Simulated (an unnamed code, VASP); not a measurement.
## One calculation of TaN, two programs

INCAR

```
SYSTEM = TaN
PREC = Accurate
ENCUT = 700
EDIFF = 1E-6
ISMEAR = 0
SIGMA = 0.05
LREAL = .False.
LASPH = .True.
NELM = 200
ALGO = Normal
ISIF = 2
LWAVE = .False.
LCHARG = .False.
ISPIN = 2
MAGMOM = 0 0 0 0 0 0
LORBIT = 11
LMAXMIX = 4
LDAU = .True.
LDAUTYPE = 2
LDAUL = 2 -1
LDAUU = 4 0
LDAUJ = 0 0
LDAUPRINT = 1
NBANDS = 40
GGA_COMPAT = .False.
```

The input KPOINTS:

```
Automatic mesh
0
Gamma
  4 4 7
  0 0 0
```

File POSCAR:

```
TaN
1.0
    5.1850002000      0.0000000000      0.0000000000
   -2.5925001000      4.4903418900      0.0000000000
    0.0000000000      0.0000000000      2.9080005300
Ta N
3 3
Direct
    0.0000000000      0.0000000000      0.0000000000
    0.3333333333      0.6666666667      0.5000000000
    0.6666666667      0.3333333333      0.5000000000
    0.5000000000      0.0000000000      0.0000000000
    0.5000000000      0.5000000000      0.0000000000
    0.0000000000      0.5000000000      0.0000000000
```

Input for the unnamed code:

```yaml
crystal:
  lattice:
    - [5.1850002, 0.0, 0.0]
    - [-2.5925001, 4.49034189, 0.0]
    - [0.0, 0.0, 2.90800053]
  atoms:
    - { symbol: Ta, position: [0.0, 0.0, 0.0], spin: 2.0 }
    - { symbol: Ta, position: [0.3333333333, 0.6666666667, 0.5], spin: 2.0 }
    - { symbol: Ta, position: [0.6666666667, 0.3333333333, 0.5], spin: 2.0 }
    - { symbol: "N", position: [0.5, 0.0, 0.0] }
    - { symbol: "N", position: [0.5, 0.5, 0.0] }
    - { symbol: "N", position: [0.0, 0.5, 0.0] }
basis:
  ecutwfc: 420
  ecutrho_ratio: 4
kpoints:
  mp_grid: { grid: [4, 4, 7] }
hamiltonian:
  xc: lda
  hubbard:
    sites:
      - { site: 0, l: d, u_eff: 4.0, starting_ns: [{ spin: up, occupation_matrix: s0up }, { spin: down, occupation_matrix: s0down }] }
      - { site: 1, l: d, u_eff: 4.0, starting_ns: [{ spin: up, occupation_matrix: s1up }, { spin: down, occupation_matrix: s1down }] }
      - { site: 2, l: d, u_eff: 4.0, starting_ns: [{ spin: up, occupation_matrix: s2up }, { spin: down, occupation_matrix: s2down }] }
    occupation_matrices:
      s0up:
        matrix:
          - [0.97, 0.0, 0.0, 0.0, 0.0]
          - [0.0, 0.02, 0.0, 0.0, 0.0]
          - [0.0, 0.0, 0.02, 0.0, 0.0]
          - [0.0, 0.0, 0.0, 0.02, 0.0]
          - [0.0, 0.0, 0.0, 0.0, 0.97]
      s0down:
        matrix:
          - [0.02, 0.0, 0.0, 0.0, 0.0]
          - [0.0, 0.02, 0.0, 0.0, 0.0]
          - [0.0, 0.0, 0.02, 0.0, 0.0]
          - [0.0, 0.0, 0.0, 0.02, 0.0]
          - [0.0, 0.0, 0.0, 0.0, 0.02]
      s1up:
        matrix:
          - [0.97, 0.0, 0.0, 0.0, 0.0]
          - [0.0, 0.97, 0.0, 0.0, 0.0]
          - [0.0, 0.0, 0.02, 0.0, 0.0]
          - [0.0, 0.0, 0.0, 0.02, 0.0]
          - [0.0, 0.0, 0.0, 0.0, 0.02]
      s1down:
        matrix:
          - [0.02, 0.0, 0.0, 0.0, 0.0]
          - [0.0, 0.02, 0.0, 0.0, 0.0]
          - [0.0, 0.0, 0.02, 0.0, 0.0]
          - [0.0, 0.0, 0.0, 0.02, 0.0]
          - [0.0, 0.0, 0.0, 0.0, 0.02]
      s2up:
        matrix:
          - [0.97, 0.0, 0.0, 0.0, 0.0]
          - [0.0, 0.02, 0.0, 0.0, 0.0]
          - [0.0, 0.0, 0.97, 0.0, 0.0]
          - [0.0, 0.0, 0.0, 0.02, 0.0]
          - [0.0, 0.0, 0.0, 0.0, 0.02]
      s2down:
        matrix:
          - [0.02, 0.0, 0.0, 0.0, 0.0]
          - [0.0, 0.02, 0.0, 0.0, 0.0]
          - [0.0, 0.0, 0.02, 0.0, 0.0]
          - [0.0, 0.0, 0.0, 0.02, 0.0]
          - [0.0, 0.0, 0.0, 0.0, 0.02]
    ns_hold: { iters: 12 }
scf:
  occupations: { method: gaussian, width: 0.05 }
  lower_state_search: "off"
  max_iter: 150
output:
  forces: true
  stress: true
  eigenvalues: true
  populations: true
  hubbard: { sites: [{ site: 0, l: d }, { site: 1, l: d }, { site: 2, l: d }] }
magnetization:
  spin_polarized: true
```

Alike in both runs: task single point; functional LDA; k mesh 4 × 4 × 7; occupations gaussian, width 0.05 eV; collinear spin; Hubbard terms Ta d U = 4.0 eV.

|  | VASP | unnamed code |
| --- | --- | --- |
| version | VASP 6.6.1 | unnamed code |
| potentials or method | VASP PAW LDA potentials, release 64 (Ta_sv_GW, N) | scalar-relativistic, plane waves, PAW |
| plane-wave cutoff (eV) | 700 | 420 |
| valence electrons in the cell | 54 | 54 |

The unnamed code gave:

- gap on the k mesh at the Fermi level (eV): none
- pressure (GPa): -1.2
- traceless stress, the component that is largest in VASP (GPa): -3.45

Problem. Which values does VASP return?

Solution. gap on the k mesh at the Fermi level (eV): none; pressure (GPa): 8.6; traceless stress, the component that is largest in VASP (GPa): 1.18.

LDA's correlation is that of Perdew and Zunger in VASP and of Perdew and Wang (1992) in the unnamed code. The programs project onto different local orbitals, so the same U acts differently, and such runs can settle in different states. A gap of «none» marks a metal or a gap that the smearing closes. The unnamed code's warnings: filled band counts differ across k points, seeded moment not kept, specified occupation not kept, symmetry narrowed by occupation matrices.

Neither program's run includes spin-orbit coupling.

Cost of the runs:

|  | unnamed code | VASP |
| --- | --- | --- |
| wall time | 7.5 s | not given |
| run on | 4 threads | 1 core |
| processor | Intel Xeon 6975P-C (Granite Rapids) | AMD EPYC 7R43 (Zen 3) |
| launch command | `dft run input.yaml --threads 4 --pin off --max-ram 6144MiB --backend cpu --events-out ev --progress --plain --runs-dir out` | `mpirun -np 1 vasp_std > vasp.out` |

Each time is that of a single run on a host shared with other jobs, which can slow it. A run may also have computed things that aren't shown. The unnamed code was a development build.
